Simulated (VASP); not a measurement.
# Ni (P6_3/mmc) in VASP: notebook, part 2 of 2

VASP 6.6.1. Earlier steps stand in the parts before.

## (4) Single point, PBE (volume scaled by 1.04)

The input, INCAR:

```
ALGO = Normal
EDIFF = 1E-7
ENCUT = 520
GGA = PE
ISIF = 2
ISMEAR = -1
LASPH = True
LCHARG = False
LREAL = False
LWAVE = False
NBANDS = 17
NELM = 80
PREC = Accurate
SIGMA = 0.1
```

The input, KPOINTS:

```
k-points
0
Gamma
  16 16 9
```

The input, POSCAR:

```
Ni
1.0
    2.5151041449      0.0000000000      0.0000000000
   -1.2575520724      2.1781440826      0.0000000000
    0.0000000000      0.0000000000      4.1363667502
Ni
2
Direct
    0.3333333333      0.6666666667      0.2500000000
    0.6666666667      0.3333333333      0.7500000000
```

Potentials or basis: VASP PAW PBE potentials, release 64 (Ni).

Command:

```sh
$ cat potpaw_PBE.64/Ni/POTCAR > POTCAR
$ mpirun -np 1 vasp_std > vasp.out
```

OUTCAR:

```text
EDIFF = 1E-7
   ENCUT = 520
   GGA = PE
   ISIF = 2
   ISMEAR = -1
   LASPH = True
   LREAL = False
   NELM = 80
   PREC = Accurate

 ion  position               nearest neighbor table
   1  0.333  0.667  0.250-   2 2.53   2 2.53   2 2.53   2 2.53   2 2.53   2 2.53
   2  0.667  0.333  0.750-   1 2.53   1 2.53   1 2.53   1 2.53   1 2.53   1 2.53

  LATTYP: Found a hexagonal cell.
 ALAT       =     2.5151041449
 C/A-ratio  =     1.6446105258

  Lattice vectors:

 A1 = (   2.5151041449,   0.0000000000,   0.0000000000)
 A2 = (  -1.2575520724,   2.1781440826,   0.0000000000)
 A3 = (   0.0000000000,   0.0000000000,   4.1363667502)

Analysis of symmetry for initial positions (statically):
=====================================================================
 Subroutine PRICEL returns:
 Original cell was already a primitive cell.

 Routine SETGRP: Setting up the symmetry group for a
 hexagonal supercell.

 Subroutine GETGRP returns: Found 24 space group operations
 (whereof 12 operations were pure point group operations)
 out of a pool of 24 trial point group operations.

The static configuration has the point symmetry D_3d.
 The point group associated with its full space group is D_6h.

Analysis of symmetry for dynamics (positions and initial velocities):
=====================================================================
 Subroutine PRICEL returns:
 Original cell was already a primitive cell.

 Routine SETGRP: Setting up the symmetry group for a
 hexagonal supercell.

 Subroutine GETGRP returns: Found 24 space group operations
 (whereof 12 operations were pure point group operations)
 out of a pool of 24 trial point group operations.

The dynamic configuration has the point symmetry D_3d.
 The point group associated with its full space group is D_6h.

 Subroutine INISYM returns: Found 24 space group operations
 (whereof 12 operations are pure point group operations),
 and found     1 'primitive' translations

----------------------------------------------------------------------------------------

                                     Primitive cell

  volume of cell :      22.6601

  direct lattice vectors                    reciprocal lattice vectors
     2.515104145  0.000000000  0.000000000     0.397597850  0.229553226  0.000000000
    -1.257552072  2.178144083  0.000000000     0.000000000  0.459106451  0.000000000
     0.000000000  0.000000000  4.136366750     0.000000000  0.000000000  0.241758060

  length of vectors
     2.515104145  2.515104145  4.136366750     0.459106451  0.459106451  0.241758060

  position of ions in fractional coordinates (direct lattice)
     0.333333333  0.666666667  0.250000000
     0.666666667  0.333333333  0.750000000

  ion indices of the primitive-cell ions
   primitive index   ion index
                 1           1
                 2           2

----------------------------------------------------------------------------------------

 KPOINTS: k-points

Automatic generation of k-mesh.
 Grid dimensions read from file:
 generate k-points for:   16   16    9

 Generating k-lattice:

  Cartesian coordinates                     Fractional coordinates (reciprocal lattice)
     0.024849866  0.014347077  0.000000000     0.062500000 -0.000000000  0.000000000
     0.000000000  0.028694153  0.000000000     0.000000000  0.062500000  0.000000000
     0.000000000  0.000000000  0.026862007     0.000000000  0.000000000  0.111111111

  Length of vectors
     0.028694153  0.028694153  0.026862007

  Shift w.r.t. Gamma in fractional coordinates (k-lattice)
     0.000000000  0.000000000  0.000000000

 Subroutine IBZKPT returns following result:
 ===========================================

 Found    150 irreducible k-points:

 Following reciprocal coordinates:
            Coordinates               Weight
  0.000000  0.000000  0.000000      1.000000
  0.062500 -0.000000  0.000000      6.000000
  0.125000 -0.000000  0.000000      6.000000
  0.187500  0.000000  0.000000      6.000000
  0.250000 -0.000000  0.000000      6.000000
  0.312500 -0.000000  0.000000      6.000000
[... 16 lines left out ...]
  0.187500  0.187500  0.000000      6.000000
  0.250000  0.187500  0.000000     12.000000
 [... further k-points ...]
   k-points           NKPTS =    150   k-points in BZ     NKDIM =    150   number of bands    NBANDS=     17
   number of dos      NEDOS =    301   number of ions     NIONS =      2
   total plane-waves  NPLWV =  12800
   dimension x,y,z NGX =    20 NGY =   20 NGZ =   32
   dimension x,y,z NGXF=    40 NGYF=   40 NGZF=   64
   ions per type =               2
   NGX,Y,Z   is equivalent  to a cutoff of  13.22, 13.22, 12.86 a.u.
   NGXF,Y,Z  is equivalent  to a cutoff of  26.44, 26.44, 25.72 a.u.
 SYSTEM =  unknown system
   PREC   = accura    normal or accurate (medium, high low for compatibility)
   ISTART =      0    job   : 0-new  1-cont  2-samecut
   ICHARG =      2    charge: 1-file 2-atom 10-const
   ISPIN  =      1    spin polarized calculation?
   LNONCOLLINEAR =      F non collinear calculations
   LSORBIT =      F    spin-orbit coupling
   LASPH  =      T    aspherical Exc in radial PAW
   ENCUT  =  520.0 eV  38.22 Ry    6.18 a.u.   4.68  4.68  7.69*2*pi/ulx,y,z
   NELM   =     80;   NELMIN=  2; NELMDL= -5     # of ELM steps
   EDIFF  = 0.1E-06   stopping-criterion for ELM
   LREAL  =      F    real-space projection
   EDIFFG = 0.1E-05   stopping-criterion for IOM
   NSW    =      0    number of steps for IOM
   IBRION =     -1    ionic relax: 0-MD 1-quasi-New 2-CG
   NFREE  =      0    steps in history (QN), initial steepest desc. (CG)
   ISIF   =      2    stress and relaxation
   ISYM   =      2    0-nonsym 1-usesym 2-fastsym
   POTIM  = 0.5000    time-step for ionic-motion
   TEBEG  =    0.0;   TEEND  =   0.0 temperature during run
   PSTRESS=    0.0 pullay stress
   NELECT =      20.0000    total number of electrons
   NUPDOWN=      -1.0000    fix difference up-down
   EMIN   =  10.00;   EMAX   =-10.00  energy-range for DOS
   EFERMI =   0.00;   METHOD = LEGACY
   ISMEAR =    -1;   SIGMA  =   0.10  broadening in eV -4-tet -1-fermi 0-gaus
   EFERMI_NEDOS =   21; number of points for ismear=-14 and -15
   IALGO  =     38    algorithm
   IMIX   =      4    mixing-type and parameters
     AMIX     =   0.40;   BMIX     =  1.00
     AMIX_MAG =   1.60;   BMIX_MAG =  1.00
  volume/ion in A,a.u.               =      11.33        76.46
  Fermi-wavevector in a.u.,A,eV,Ry     =   1.570354  2.967539 33.552135  2.466012
  Thomas-Fermi vector in A             =   2.672100
   LORBIT       =      0    0 simple, 1 ext, 2 COOP (PROOUT), +10 PAW based schemes
   GGA     = PE    functional components
[... 5 lines left out ...]
 non-spin polarized calculation
  energy-cutoff  :      520.00
  volume of cell :       22.66
 maximum number of plane-waves:       622
 NGX is ok and might be reduce to    20
   NGX =  9   NGY =  9   NGZ = 15

 number of electron      20.0000012 magnetization

 Free energy of the ion-electron system (eV)
  ---------------------------------------------------
  ext. energy  EPLUGINS =         0.00000000
  ---------------------------------------------------
  free energy    TOTEN  =       -10.86810241 eV

  energy without entropy =      -10.67227787  energy(sigma->0) =      -10.77019014

 E-fermi :   8.6657     XC(G=0): -13.0147

 val. band max:        8.6653153833   @ k =   0.4375   0.0000   0.0000
 cond. band min:       8.6676827388   @ k =   0.5000  -0.0000   0.0000
 fundamental gap:      0.0023673554
 Fermi energy:         8.6656537664

 k-point     1 :       0.0000    0.0000    0.0000
  band No.  band energies     occupation
      1       0.0652      2.00000
      2       4.4278      2.00000
      3       6.8699      2.00000
      4       6.9541      2.00000
      5       6.9541      2.00000
      6       7.2095      2.00000
[... 9 lines left out ...]
     16      32.7056      0.00000
     17      33.6922      0.00000

 k-point     2 :       0.0625   -0.0000    0.0000
  band No.  band energies     occupation
      1       0.1978      2.00000
      2       4.5119      2.00000
      3       6.7782      2.00000
      4       7.0107      2.00000
      5       7.0294      2.00000
      6       7.1795      2.00000
[... 9 lines left out ...]
     16      31.3582      0.00000
     17      33.7840      0.00000
[... 421 lines left out ...]
 k-point    24 :       0.2500    0.1875    0.0000
  band No.  band energies     occupation
      1       4.1320      2.00000
      2       5.5432      2.00000
      3       5.6217      2.00000
      4       5.9014      2.00000
      5       6.7250      2.00000
      6       7.0806      2.00000
[... 9 lines left out ...]
     16      25.5156      0.00000
     17      26.5778      0.00000

 [... further k-points ...]

------------------------ aborting loop because EDIFF is reached ----------------------------------------

  FORCE on cell =-STRESS in cart. coord.  units (eV):
  Direction    XX          YY          ZZ          XY          YZ          ZX
  --------------------------------------------------------------------------------------
  -------------------------------------------------------------------------------------
  Total       -0.9705165     -0.9705165     -0.9928725     -0.0000000     -0.0000000      0.0000000
  in kB      -68.6201824    -68.6201824    -70.2008639     -0.0000000     -0.0000000      0.0000000
  external PRESSURE =     -69.1470762 kB  Pullay stress =       0.0000000 kB

 VOLUME and BASIS-vectors are now :
 -----------------------------------------------------------------------------
  energy-cutoff  :      520.00
  volume of cell :       22.66
      direct lattice vectors                 reciprocal lattice vectors
     2.515104145  0.000000000  0.000000000     0.397597850  0.229553226  0.000000000
    -1.257552072  2.178144083  0.000000000     0.000000000  0.459106451  0.000000000
     0.000000000  0.000000000  4.136366750     0.000000000  0.000000000  0.241758060

 POSITION                                       TOTAL-FORCE (eV/Angst)
 -----------------------------------------------------------------------------------
     -0.00000      1.45210      1.03409        -0.000000      0.000000      0.000000
      1.25755      0.72605      3.10228         0.000000     -0.000000     -0.000000
 -----------------------------------------------------------------------------------
    total drift:                               -0.000000      0.000000     -0.000000

  FREE ENERGIE OF THE ION-ELECTRON SYSTEM (eV)
  ---------------------------------------------------
  free  energy   TOTEN  =       -10.8681024121 eV

  energy  without entropy=      -10.6722778691  energy(sigma->0) =      -10.77019014
```

OSZICAR:

```text
N       E                     dE             d eps       ncg     rms          rms(c)
DAV:   1     0.873872051054E+02    0.87387E+02   -0.96562E+03  5260   0.170E+03
DAV:   2    -0.988085361824E+01   -0.97268E+02   -0.91667E+02  5124   0.253E+02
DAV:   3    -0.128956627841E+02   -0.30148E+01   -0.29393E+01  5867   0.587E+01
DAV:   4    -0.129296350886E+02   -0.33972E-01   -0.33955E-01  6577   0.533E+00
DAV:   5    -0.129303445204E+02   -0.70943E-03   -0.70941E-03  5832   0.701E-01    0.133E+01
DAV:   6    -0.116713727617E+02    0.12590E+01   -0.11118E+01  5277   0.721E+01    0.893E+00
DAV:   7    -0.108990181327E+02    0.77235E+00   -0.24735E+00  5351   0.306E+01    0.218E+00
DAV:   8    -0.108721231514E+02    0.26895E-01   -0.13949E-02  7819   0.161E+00    0.690E-01
DAV:   9    -0.108680793326E+02    0.40438E-02   -0.10343E-03  7920   0.521E-01    0.739E-02
DAV:  10    -0.108680990408E+02   -0.19708E-04   -0.66432E-05  5454   0.831E-02    0.411E-02
DAV:  11    -0.108681022138E+02   -0.31730E-05   -0.34412E-06  6518   0.187E-02    0.259E-03
DAV:  12    -0.108681023251E+02   -0.11129E-06   -0.39216E-07  5445   0.571E-03    0.210E-03
DAV:  13    -0.108681024121E+02   -0.87036E-07   -0.15671E-08  2833   0.115E-03
   1 F= -.10868102E+02 E0= -.10770190E+02  d E =-.195825E+00
```

Wall time 21 s (1 thread of Intel Xeon 6975P-C (Granite Rapids), shared host); peak memory 0.17 GiB.

Results:

```yaml
Free_energy: -10.8681 eV
Pressure: -6.9 GPa
Band_gap_on_the_k_mesh: zero (band 10 reaches 8.74 eV, above the bottom of band 11 at 8.28 eV)
```

Stress tensor (GPa, compression positive):
```
-6.86  0.00  0.00
 0.00 -6.86  0.00
 0.00  0.00 -7.02
```

Levels at points of the mesh, in eV from the Fermi level:
```tsv
k point	band 7	band 8	band 9	band 10	band 11	band 12	band 13	band 14
(0.00, 0.00, 0.00)	-1.46	-1.06	-1.06	-0.17	-0.16	-0.16	5.66	22.39
(0.50, 0.00, 0.00)	-1.43	-0.04	0.00	0.07	1.51	3.26	9.27	9.74
```

Caveat: the run has no spin polarisation.

## (5) Single point, PBE (volume scaled by 1.08)

The input, INCAR:

```
SYSTEM = Ni
PREC = Accurate ; ENCUT = 520
EDIFF = 1E-7 ; ISMEAR = -1
SIGMA = 0.1 ; LREAL = .FALSE.
LASPH = .TRUE. ; NELM = 80
ALGO = Normal ; ISIF = 2
LWAVE = .FALSE. ; LCHARG = .FALSE.
GGA = PE ; NBANDS = 17
```

The input, KPOINTS:

```
Automatic mesh
0
G
  16 16 9
  0 0 0
```

The input, POSCAR:

```
Ni
1.0
    2.5469442863      0.0000000000      0.0000000000
   -1.2734721431      2.2057184539      0.0000000000
    0.0000000000      0.0000000000      4.1887313820
Ni
2
Direct
    0.3333333333      0.6666666667      0.2500000000
    0.6666666667      0.3333333333      0.7500000000
```

Potentials or basis: VASP PAW PBE potentials, release 64 (Ni).

Command:

```sh
$ cat potpaw_PBE.64/Ni/POTCAR > POTCAR
$ mpirun -np 1 vasp_std > vasp.out
```

OUTCAR:

```text
SYSTEM = Ni
   PREC = Accurate
   ENCUT = 520
   EDIFF = 1E-7
   ISMEAR = -1
   LREAL = .FALSE.
   LASPH = .TRUE.
   NELM = 80
   ISIF = 2
   GGA = PE

 ion  position               nearest neighbor table
   1  0.333  0.667  0.250-   2 2.56   2 2.56   2 2.56   2 2.56   2 2.56   2 2.56
   2  0.667  0.333  0.750-   1 2.56   1 2.56   1 2.56   1 2.56   1 2.56   1 2.56

  LATTYP: Found a hexagonal cell.
 ALAT       =     2.5469442863
 C/A-ratio  =     1.6446105258

  Lattice vectors:

 A1 = (   2.5469442863,   0.0000000000,   0.0000000000)
 A2 = (  -1.2734721431,   2.2057184539,   0.0000000000)
 A3 = (   0.0000000000,   0.0000000000,   4.1887313820)

Analysis of symmetry for initial positions (statically):
=====================================================================
 Subroutine PRICEL returns:
 Original cell was already a primitive cell.

 Routine SETGRP: Setting up the symmetry group for a
 hexagonal supercell.

 Subroutine GETGRP returns: Found 24 space group operations
 (whereof 12 operations were pure point group operations)
 out of a pool of 24 trial point group operations.

[... 163 lines left out ...]

 E-fermi :   8.1617     XC(G=0): -12.7965

 val. band max:        8.1611598701   @ k =   0.5000   0.0000   0.3333
 cond. band min:       8.1635773537   @ k =   0.3125   0.1250   0.4444
 fundamental gap:      0.0024174836
 Fermi energy:         8.1616508388

 k-point     1 :       0.0000    0.0000    0.0000
  band No.  band energies     occupation
      1      -0.1840      2.00000
      2       4.1202      2.00000
      3       6.4605      2.00000
      4       6.5413      2.00000
      5       6.5413      2.00000
      6       6.7816      2.00000
[... 457 lines left out ...]
      4       5.5470      2.00000
      5       6.3263      2.00000
      6       6.6601      2.00000
[... 9 lines left out ...]
     16      24.6463      0.00000
     17      25.5648      0.00000

 [... further k-points ...]

------------------------ aborting loop because EDIFF is reached ----------------------------------------

  FORCE on cell =-STRESS in cart. coord.  units (eV):
  Direction    XX          YY          ZZ          XY          YZ          ZX
  --------------------------------------------------------------------------------------
  -------------------------------------------------------------------------------------
  Total       -1.8143276     -1.8143276     -1.8395250     -0.0000000      0.0000000      0.0000000
  in kB     -123.5305166   -123.5305166   -125.2461076     -0.0000000      0.0000000      0.0000000
  external PRESSURE =    -124.1023803 kB  Pullay stress =       0.0000000 kB

 VOLUME and BASIS-vectors are now :
 -----------------------------------------------------------------------------
  energy-cutoff  :      520.00
  volume of cell :       23.53
      direct lattice vectors                 reciprocal lattice vectors
     2.546944286  0.000000000  0.000000000     0.392627356  0.226683509  0.000000000
    -1.273472143  2.205718454  0.000000000     0.000000000  0.453367019  0.000000000
     0.000000000  0.000000000  4.188731382     0.000000000  0.000000000  0.238735767

 POSITION                                       TOTAL-FORCE (eV/Angst)
 -----------------------------------------------------------------------------------
     -0.00000      1.47048      1.04718         0.000000      0.000000      0.000000
      1.27347      0.73524      3.14155        -0.000000      0.000000      0.000000
 -----------------------------------------------------------------------------------
    total drift:                               -0.000000      0.000000     -0.000000

  FREE ENERGIE OF THE ION-ELECTRON SYSTEM (eV)
  ---------------------------------------------------
  free  energy   TOTEN  =       -10.8148894723 eV

  energy  without entropy=      -10.6142409749  energy(sigma->0) =      -10.71456522
```

OSZICAR:

```text
N       E                     dE             d eps       ncg     rms          rms(c)
DAV:   1     0.874915625949E+02    0.87492E+02   -0.96633E+03  5260   0.168E+03
DAV:   2    -0.983299315962E+01   -0.97325E+02   -0.91618E+02  5111   0.251E+02
DAV:   3    -0.128270600290E+02   -0.29941E+01   -0.29092E+01  5815   0.581E+01
DAV:   4    -0.128613617624E+02   -0.34302E-01   -0.34287E-01  6459   0.536E+00
DAV:   5    -0.128620453744E+02   -0.68361E-03   -0.68358E-03  5991   0.682E-01    0.129E+01
DAV:   6    -0.117126529425E+02    0.11494E+01   -0.11726E+01  5274   0.732E+01    0.945E+00
DAV:   7    -0.108423518818E+02    0.87030E+00   -0.27403E+00  5383   0.317E+01    0.199E+00
DAV:   8    -0.108190608420E+02    0.23291E-01   -0.14119E-02  7623   0.141E+00    0.667E-01
DAV:   9    -0.108148636700E+02    0.41972E-02   -0.11362E-03  7977   0.579E-01    0.830E-02
DAV:  10    -0.108148864303E+02   -0.22760E-04   -0.82930E-05  5407   0.953E-02    0.442E-02
DAV:  11    -0.108148894076E+02   -0.29772E-05   -0.32752E-06  7036   0.182E-02    0.232E-03
DAV:  12    -0.108148894723E+02   -0.64706E-07   -0.25423E-07  5232   0.518E-03
   1 F= -.10814889E+02 E0= -.10714565E+02  d E =-.200648E+00
```

stdout:

```text
POSCAR found type information on POSCAR Ni
 POSCAR found :  1 types and       2 ions
 scaLAPACK will be used
 LDA part: xc-table for (Slater+PW92), standard interpolation
 POSCAR, INCAR and KPOINTS ok, starting setup
 FFT: planning ... GRIDC
 FFT: planning ... GRID_SOFT
 FFT: planning ... GRID
 WAVECAR not read
 entering main loop
```

Run time: 23 s. Hardware: 1 thread of Intel Xeon 6975P-C (Granite Rapids), shared host; peak memory 0.17 GiB.

Results:

```yaml
Free_energy: -10.8149 eV
Pressure: -12.4 GPa
Band_gap_on_the_k_mesh: zero (band 10 reaches 8.23 eV, above the bottom of band 11 at 7.80 eV)
```

Levels at points of the mesh, in eV from the Fermi level:
```
           k point  band 6  band 7  band 8  band 9  band 10  band 11  band 12  band 13  band 14  band 15
(0.00, 0.00, 0.00)   -1.38   -1.38   -1.01   -1.01    -0.16    -0.16    -0.09     5.41    22.07    23.40
(0.50, 0.00, 0.00)   -1.63   -1.36   -0.05    0.00     0.06     1.47     3.13     9.04     9.45    12.01
```

Caveat: the run has no spin polarisation.

## (6) Summary

| cell | gap on the mesh (eV) | pressure (GPa) |
| --- | --- | --- |
| a = 2.449, b = 2.449, c = 4.027 Å, angles 90.0, 90.0, 120.0°, 2 atoms | none | 8.8 |
| a = 2.482, b = 2.482, c = 4.083 Å, angles 90.0, 90.0, 120.0°, 2 atoms | none | 0.0 |
| a = 2.515, b = 2.515, c = 4.136 Å, angles 90.0, 90.0, 120.0°, 2 atoms | none | -6.9 |
| a = 2.547, b = 2.547, c = 4.189 Å, angles 90.0, 90.0, 120.0°, 2 atoms | none | -12.4 |

Alike in all rows: task single point; level PBE; potentials or basis VASP PAW PBE potentials, release 64 (Ni); no spin polarisation; k mesh 16 × 16 × 9; cutoff (eV) 520; smearing fermi-dirac 0.1 eV.

Caveats: the run has no spin polarisation.

Total energies depend on the potentials used, so only differences within one code and one set of settings carry meaning.
